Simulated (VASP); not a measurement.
Crystal: Fe.

```
Fe
1.0
    -1.44300    1.44300    1.44300
     1.44300   -1.44300    1.44300
     1.44300    1.44300   -1.44300
Fe
1
Direct
  0.00000 0.00000 0.00000
```

Base run:

```yaml
Program: VASP 6.6.1
Functional: PBE
Dispersion: D3(BJ)
Potentials_or_basis: VASP PAW PBE potentials, release 64 (Fe)
Cutoff: 600 eV
k_mesh: 13 × 13 × 13
Occupations: gaussian, width 0.1 eV
Spin: collinear spin, ferromagnetic start
Starting_moments: "[2.38] μB"
Fixed_moment: 2.1 μB
```

Its results: pressure -17.2 GPa; site moments Fe +2.11 μB.

Q: After a change of settings the same cell gave: pressure 57.8 GPa; site moments Fe +3.96 μB. Which change was it?
A. fixed moment from 2.1 μB to 4.2 μB; moments at the start from [2.38] to [4.19]
B. fixed moment from 2.1 μB to 2.8 μB; moments at the start from [2.38] to [3.08]
C. fixed moment from 2.1 μB to 3.5 μB; moments at the start from [2.38] to [3.66]

A: A.

Caveats: the total moment is fixed, so each spin has its own Fermi level and the state may be an excited one; the cell stands under tension (at least some runs); the cell stands under pressure (at least some runs).

Run times: 4 timed runs behind this (PBE+D3(BJ) single point) needed 25 to 37 s of wall time each, on one MPI rank of Intel Xeon (Emerald Rapids) or Intel Xeon 8481C. Launch command: `mpirun -np 1 vasp_std > vasp.out`. The hosts were shared, so the times are rough.
